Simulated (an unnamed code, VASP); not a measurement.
Given: the input of a run of VASP 6.6.1 on CdS.

INCAR

```
ALGO = Normal
EDIFF = 1E-6
EDIFFG = -0.01
ENCUT = 600
IBRION = 2
ISIF = 3
ISMEAR = -1
LASPH = True
LCHARG = False
LREAL = False
LWAVE = False
NELM = 80
NSW = 60
PREC = Accurate
SIGMA = 0.05
```

Contents of KPOINTS:

```
k-points
0
Gamma
  7 7 5
```

The input POSCAR:

```
CdS
1.0
    4.2611695877      0.0000000000      0.0000000000
   -2.1305847939      3.6902811128      0.0000000000
    0.0000000000      0.0000000000      5.8041729400
Cd S
1 1
Direct
    0.0000000000      0.0000000000      0.4426919200
    0.6666666667      0.3333333333      0.4343080800
```

Potentials or basis: VASP PAW LDA potentials, release 64 (Cd, S).

The run is started by

```console
$ cat potpaw_LDA.64/Cd/POTCAR potpaw_LDA.64/S/POTCAR > POTCAR
$ mpirun -np 1 vasp_std > vasp.out
```

Problem. Set up the same calculation for the unnamed code. Potentials there: unnamed-code PAW.

Solution. As run (the cutoff follows the program's own potentials):

input.yaml

```yaml
crystal:
  lattice:
    - [4.2611695877, 0.0, 0.0]
    - [-2.1305847939, 3.6902811128, 0.0]
    - [0.0, 0.0, 5.80417294]
  atoms:
    - { symbol: Cd, position: [0.0, 0.0, 0.44269192] }
    - { symbol: S, position: [0.6666666667, 0.3333333333, 0.43430808] }
hamiltonian:
  xc: lda
  pseudopotentials: { kind: paw }
kpoints:
  mp_grid: { grid: [7, 7, 5] }
scf:
  occupations: { method: fermi_dirac, width: 0.05 }
output:
  forces: true
  stress: true
  eigenvalues: true
relax:
  f_tol: 0.01
  max_steps: 40
  cell: { stress_tol: 0.05 }
```

Potentials or basis: unnamed-code PAW.

Command:

```console
$ dft run input.yaml --threads 2 --pin off --max-ram 5632MiB --backend cpu --events-out ev --progress --plain --runs-dir out
```

Both were run:

|  | VASP | unnamed code | unnamed code less VASP |
| --- | --- | --- | --- |
| gap on the k mesh at the Fermi level, each at its own relaxed structure (eV) | 0.76 | 0.85 | +0.091 |
| relaxed volume (Å³/atom) | 31.25 | 28.87 | -2.372 |
| relaxed cell length with the largest relative difference (Å) | 4.152 | 3.978 | -0.1744 |

LDA's correlation is that of Perdew and Zunger in VASP and of Perdew and Wang (1992) in the unnamed code. One of these differences is far larger than is usual between the two programs; its cause wasn't traced. VASP's potentials hold 18 valence electrons a cell and the unnamed code's 26, so a difference there can come from the potentials and not from the codes.

Noted on VASP's run: the volume moved by over 15 %. Noted on the unnamed code's run: the volume moved by over 15 %; odd divisions of the mesh miss points on the zone boundary, where band edges often lie, so the gap on the mesh can be too wide; the plane-wave basis is chosen anew once the cell has moved, so the energies of steps on either side of that aren't comparable.

Run times:

|  | VASP | unnamed code |
| --- | --- | --- |
| wall time | not given | 47 s |
| run on | 1 core | 2 threads |
| processor | Intel Xeon Platinum 8259CL (Skylake/Cascade Lake) | Arm Neoverse V1 |
| launch command | `mpirun -np 1 vasp_std > vasp.out` | `dft run input.yaml --threads 2 --pin off --max-ram 5632MiB --backend cpu --events-out ev --progress --plain --runs-dir out` |

Each time is that of a single run on a shared host, so it is rough. The unnamed code's time covers its whole relaxation, of 17 steps. The unnamed code was a development build.
